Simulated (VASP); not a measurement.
Here is a VASP 6.6.1 calculation.

File INCAR:

```
SYSTEM = InSb
PREC     = Accurate       ! precision mode
ENCUT    = 400            ! plane-wave cutoff, eV
EDIFF    = 1E-6           ! SCF threshold, eV
ISMEAR   = 0              ! smearing method
SIGMA    = 0.05           ! smearing width, eV
LREAL    = .False.        ! projectors in reciprocal space
LASPH    = .True.         ! aspherical terms in the spheres
NELM     = 120            ! most SCF steps
ALGO     = Normal         ! electronic algorithm
ISIF     = 2              ! what is computed and relaxed
LWAVE    = .False.        ! write WAVECAR
LCHARG   = .True.         ! write CHGCAR
LDIPOL   = .True.       
IDIPOL   = 3            
DIPOL    = 0.5 0.5 0.369
GGA      = PE             ! functional
IVDW     = 12             ! dispersion correction
LELF     = .True.         ! ELF
LVHAR    = .True.       
LVACPOTAV= .True.       
NBANDS   = 26             ! bands
GGA_COMPAT= .False.      
NELMDL   = -8
```

Contents of KPOINTS:

```
regular mesh
0
Gamma
  6 6 1
  0 0 0
```

The input POSCAR:

```
InSb
1.0
    4.6453219063      0.0000000000      0.0000000000
   -2.3226609532      4.0229667796      0.0000000000
    0.0000000000      0.0000000000     19.0491162848
In Sb
2 2
Direct
    0.3333333333      0.6666666667      0.2768925374
    0.4444444444      0.5555555556      0.5012892011
    0.6666666667      0.3333333333      0.2362314310
    0.7777777778      0.2222222222      0.4606280948
```

Potentials or basis: VASP PAW PBE potentials, release 64 (In_d, Sb).

Command:

```sh
$ cat potpaw_PBE.64/In_d/POTCAR potpaw_PBE.64/Sb/POTCAR > POTCAR
$ mpirun -np 1 vasp_std > vasp.out
```

**Question.** Predict the largest force.

**Answer.** 0.215 eV/Å.

**Question.** Estimate the band gap on the k mesh.

**Answer.** 0.21 eV (least direct gap 0.34 eV).

Forces in eV/Å, atoms in the order of the input:
```
In   0.038 -0.022  0.145
In  -0.041  0.024  0.119
Sb  -0.123  0.071 -0.107
Sb   0.126 -0.073 -0.158
```

Caveat: the cell differs from its parent crystal (layers slid over each other); spin-orbit coupling is left out, which moves the levels of the heavy elements.

The PBE+D3(BJ) single point behind this (4 atoms in its input) took 3.1 min of wall time on one MPI rank of Intel Xeon 8259CL. The host was shared, so the time is rough.
